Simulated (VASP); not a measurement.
A run of VASP 6.6.1 is set up as follows.

File POSCAR:

```
SnO2
1.0
    0.0000000000      0.0000000000     -3.2007107590
   -4.7598182097      0.0000000000      0.0000000000
    0.0000000000     10.0201150501      0.0000000000
Sn O
4 8
Direct
    0.5000000000      0.5000000000      0.1914452252
    0.5000000000      0.5000000000      0.6664954119
    1.0000000000      0.0000000000      0.4289703186
    1.0000000000      0.0000000000      0.9040205052
    0.0000000000      0.6941376349      0.0992656407
    0.0000000000      0.6941376349      0.5743158273
    0.5000000000      0.1941376349      0.0460997165
    0.5000000000      0.1941376349      0.5211499031
    0.5000000000      0.8058623651      0.3367907340
    0.5000000000      0.8058623651      0.8118409207
    1.0000000000      0.3058623651      0.2836248098
    1.0000000000      0.3058623651      0.7586749965
```

Contents of INCAR.step1:

```
SYSTEM = SnO2
  PREC = Accurate
  ENCUT = 520
  ISMEAR = 0
  SIGMA = 0.05
  LREAL = .False.
  LASPH = .True.
  NELM = 80
  NBANDS = 64
  GGA = PE
  ALGO = Normal
  EDIFF = 1E-4
  LWAVE = .True.
  LCHARG = .False.
```

The input INCAR.step2:

```
SYSTEM = SnO2
  PREC = Accurate
  ENCUT = 520
  EDIFF = 1E-6
  ISMEAR = 0
  SIGMA = 0.05
  LREAL = .False.
  LASPH = .True.
  NELM = 80
  ALGO = Normal
  ISIF = 2
  LWAVE = .False.
  LCHARG = .False.
  METAGGA = R2SCAN
  LMIXTAU = .True.
  NBANDS = 64
  ISTART = 1
```

KPOINTS

```
Automatic mesh
0
Gamma
  8 6 3
  0 0 0
```

Potentials or basis: VASP PAW PBE potentials, release 64 (Sn_d, O).

Command:

```bash
$ cat potpaw_PBE.64/Sn_d/POTCAR potpaw_PBE.64/O/POTCAR > POTCAR
$ cp INCAR.step1 INCAR
$ mpirun -np 1 vasp_std > vasp.out
$ cp INCAR.step2 INCAR
$ mpirun -np 1 vasp_std > vasp.out
```

Task: Estimate the largest force.

Result: 4.893 eV/Å.

Task: What does it give for the band gap on the k mesh?

Result: 0.22 eV.

Forces in eV/Å, atoms in the order of the input:
```
Sn  -0.313 -1.232  0.000
Sn   0.143 -1.130  0.000
Sn  -0.073 -1.246  0.000
Sn  -0.716  4.841  0.000
O   -0.553 -1.362  0.000
O    0.174  0.585  0.000
O    1.838 -3.748  0.000
O   -0.222  0.613  0.000
O   -0.166  0.617  0.000
O   -0.518  0.828  0.000
O    0.188  0.593  0.000
O    0.218  0.643  0.000
```

Caveat: the cell differs from its parent crystal (the distance across one plane changed); semilocal functionals underestimate gaps, and a narrow one can read as zero; the PAW data sets were made with another functional, which shifts forces and pressure a little; spin-orbit coupling is left out, which moves the levels of the heavy elements.

The r2SCAN single point behind this (12 atoms in its input) took 43 min (wall time) on one MPI rank of virtual AMD Turin. The host was shared, so the time is rough.
